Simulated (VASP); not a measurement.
Set up this calculation in VASP 6.6.1, as the native input.

```
Task                   : single point
Functional             : PBE
Potentials or basis    : VASP PAW PBE potentials, release 64 (Nb_sv, Cu)
Cutoff                 : 520 eV
k mesh                 : 2 × 2 × 2
Occupations            : fermi-dirac, width 0.05 eV
Spin                   : no spin polarisation
Dipole correction      : no
Further INCAR settings : ALGO = Normal; EDIFF = 1e-06; NBANDS = 124
```

The structure of Nb16Cu (a cell with a defect) lies in POSCAR:

```
Nb16Cu
1.0
    6.6000000000      0.0000000000      0.0000000000
    0.0000000000      6.6000000000      0.0000000000
    0.0000000000      0.0000000000      6.6000000000
Nb Cu
16 1
Direct
   -0.0265000000      0.1093181818      0.0038787879
    0.4896969697      0.1489848485      0.0477727273
   -0.0331818182      0.6250303030      0.0034242424
    0.0006818182      0.1502424242      0.5282878788
    0.2059242424      0.3399393939      0.2494848485
    0.4349090909      0.5510909091      0.0370757576
    0.4878181818      0.1342424242      0.5045454545
    0.7220303030      0.3687424242      0.2784242424
   -0.0085000000      0.5981060606      0.4891060606
    0.2398181818      0.8827727273      0.2618030303
    0.2327272727      0.3706818182      0.8155151515
    0.4691818182      0.6531212121      0.5349696970
    0.7053333333      0.8446515152      0.2630606061
    0.7250606061      0.3695909091      0.7793333333
    0.2351515152      0.8626060606      0.7679848485
    0.7830000000      0.8773787879      0.6668636364
    0.5674393939      0.8267575758      0.9108636364
```

These files were run (other wordings do the same):

INCAR

```
SYSTEM = Nb16Cu
PREC     = Accurate       ! precision mode
ENCUT    = 520            ! plane-wave cutoff, eV
EDIFF    = 1E-6           ! SCF threshold, eV
ISMEAR   = -1             ! smearing method
SIGMA    = 0.05           ! smearing width, eV
LREAL    = .FALSE.        ! projectors in reciprocal space
LASPH    = .TRUE.         ! aspherical terms in the spheres
NELM     = 120            ! most SCF steps
ALGO     = Normal         ! electronic algorithm
ISIF     = 2              ! what is computed and relaxed
LWAVE    = .FALSE.        ! write WAVECAR
LCHARG   = .FALSE.        ! write CHGCAR
GGA      = PE             ! functional
NBANDS   = 124            ! bands
GGA_COMPAT= .FALSE.
```

KPOINTS

```
Automatic mesh
0
G
  2 2 2
  0 0 0
```

Potentials or basis: VASP PAW PBE potentials, release 64 (Nb_sv, Cu).

Command:

```sh
$ cat potpaw_PBE.64/Nb_sv/POTCAR potpaw_PBE.64/Cu/POTCAR > POTCAR
$ mpirun -np 1 vasp_std > vasp.out
```

Results of the run:

| Quantity | Value |
| --- | --- |
| Pressure | 18.3 GPa |
| Largest force | 4.832 eV/Å |
| Band gap on the k mesh | zero (an odd number of electrons rules out a gap without spin polarisation) |

Caveat: the k points lie up to 0.48 Å⁻¹ apart, too coarse for converged energies and pressures of a metal; the atoms stand as in a frame of molecular dynamics.

It took 16 min on 1 thread of Oxide Virtual Turin-like Processor, on a shared host, peak memory 0.43 GiB.
